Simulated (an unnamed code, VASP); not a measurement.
**One calculation of C, two programs**

The input INCAR:

```
ALGO = Normal ; EDIFF = 1E-6
EDIFFG = -0.01 ; ENCUT = 600
GGA = PE ; IBRION = 2
ISIF = 3 ; ISMEAR = 0
LASPH = True ; LCHARG = False
LREAL = False ; LWAVE = False
NELM = 80 ; NSW = 100
PREC = Accurate ; SIGMA = 0.1
```

File KPOINTS:

```
k-points
0
Gamma
  24 24 14
```

POSCAR

```
C
1.0
    2.4664549776      0.0000000000      0.0000000000
   -1.2332274888      2.1360126679      0.0000000000
    0.0000000000      0.0000000000      4.0952436232
C
2
Direct
    0.3333333333      0.6666666667      0.5000000000
    0.6666666667      0.3333333333      0.5000000000
```

Input for the unnamed code:

```yaml
crystal:
  lattice:
    - [2.4664549776, 0.0, 0.0]
    - [-1.2332274888, 2.1360126679, 0.0]
    - [0.0, 0.0, 4.0952436232]
  atoms:
    - { symbol: C, position: [0.3333333333, 0.6666666667, 0.5] }
    - { symbol: C, position: [0.6666666667, 0.3333333333, 0.5] }
basis:
  ecutwfc: 420
kpoints:
  mp_grid: { grid: [24, 24, 14] }
hamiltonian:
  xc: pbe
scf:
  occupations: { method: gaussian, width: 0.1 }
output:
  forces: true
  stress: true
  eigenvalues: true
relax:
  adjacent_minimum: "off"
  f_tol: 0.01
  max_steps: 80
  cell: { stress_tol: 0.05 }
```

Change from the starting cell: the structure that the rattled cell fell into.

Alike in both runs: task relaxation of cell and atoms; functional PBE; k mesh 24 × 24 × 14; occupations gaussian, width 0.1 eV; no spin polarisation.

|  | VASP | unnamed code |
| --- | --- | --- |
| version | VASP 6.6.1 | unnamed code |
| potentials or method | VASP PAW PBE potentials, release 64 (C) | scalar-relativistic, plane waves, PAW |
| plane-wave cutoff (eV) | 600 | 420 |
| valence electrons in the cell | 8 | 8 |

|  | VASP | unnamed code | unnamed code less VASP |
| --- | --- | --- | --- |
| gap on the k mesh at the Fermi level, each at its own relaxed structure (eV) | none | none | - |
| relaxed volume (Å³/atom) | 10.79 | 11.61 | +0.818 |
| relaxed length of the cell vector where the two differ most in proportion (Å) | 4.095 | 4.406 | +0.3105 |

A gap of «none» marks a metal or a gap that the smearing closes. One of these differences is far larger than is usual between the two programs; its cause wasn't traced.

Noted on VASP's run: the relaxation stopped at its first step, so nothing moved.

Cost of the runs:

- unnamed code: 193 s of wall time on 1 thread of an Intel Xeon at 2.5 GHz (Skylake/Cascade Lake), started by `dft run input.yaml --threads 1 --pin off --max-ram 2560MiB --backend cpu --events-out ev --progress --plain --runs-dir out`.

Each run was timed once on a shared host, so it is rough. The unnamed code's time covers its whole relaxation, of 15 steps. The unnamed code was a development build.
